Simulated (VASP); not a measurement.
Wanted: the native input for a VASP 6.6.1 run.

| Quantity | Value |
| --- | --- |
| Task | single point |
| Functional | PBE |
| Potentials or basis | VASP PAW PBE potentials, release 64 (Al, Co) |
| Cutoff | 520 eV |
| k mesh | 21 × 21 × 7 |
| Occupations | gaussian, width 0.15 eV |
| Spin | no spin polarisation |
| Dipole correction | no |
| Further INCAR settings | ALGO = Fast; EDIFF = 1e-07; NBANDS = 27 |

The structure of AlCo lies in POSCAR:

```
AlCo
1.0
    0.0000000000     -2.8519024102      0.0000000000
    0.0000000000      0.0000000000     -2.8519024102
    8.5557072306     -0.8555707231      0.0000000000
Al Co
3 3
Direct
    0.9250050000      1.0000000000      0.2499833333
    0.8250050000      1.0000000000      0.5833166667
    0.7250050000      1.0000000000      0.9166500000
    0.4750050000      0.5000000000      0.0833166667
    0.3750050000      0.5000000000      0.4166500000
    0.2750050000      0.5000000000      0.7499833333
```

This cell differs from its parent crystal: the part above a cut slid along it.

These files were run (other wordings do the same):

INCAR

```
PREC     = Accurate       # precision mode
ENCUT    = 520            # plane-wave cutoff, eV
EDIFF    = 1E-7           # SCF threshold, eV
ISMEAR   = 0              # smearing method
SIGMA    = 0.15           # smearing width, eV
LREAL    = F              # projectors in reciprocal space
LASPH    = T              # aspherical terms in the spheres
NELM     = 100            # most SCF steps
ALGO     = Fast           # electronic algorithm
ISIF     = 2              # what is computed and relaxed
LWAVE    = F              # write WAVECAR
LCHARG   = F              # write CHGCAR
GGA      = PE             # functional
NBANDS   = 27             # bands
```

KPOINTS

```
Automatic mesh
0
Gamma
  21 21 7
```

Potentials or basis: VASP PAW PBE potentials, release 64 (Al, Co).

The run is started by

```bash
$ cat potpaw_PBE.64/Al/POTCAR potpaw_PBE.64/Co/POTCAR > POTCAR
$ mpirun -np 1 vasp_std > vasp.out
```

Results of the run:

| Property | Result |
| --- | --- |
| Pressure | 7.2 GPa |
| Largest force | 4.050 eV/Å |
| Band gap on the k mesh | zero (bands 18 and 19 overlap by 0.73 eV) |

Caveat: the cell differs from its parent crystal (the part above a cut slid along it); the stress differs along the axes, from 1 to 11 GPa; the run has no spin polarisation; forces of over 1 eV/Å act on the atoms, so gaps and moduli don't describe the material at rest.

Run time: 29 min on 1 thread of Oxide Virtual Turin-like Processor, with other jobs on the host, peak memory 1.1 GiB.
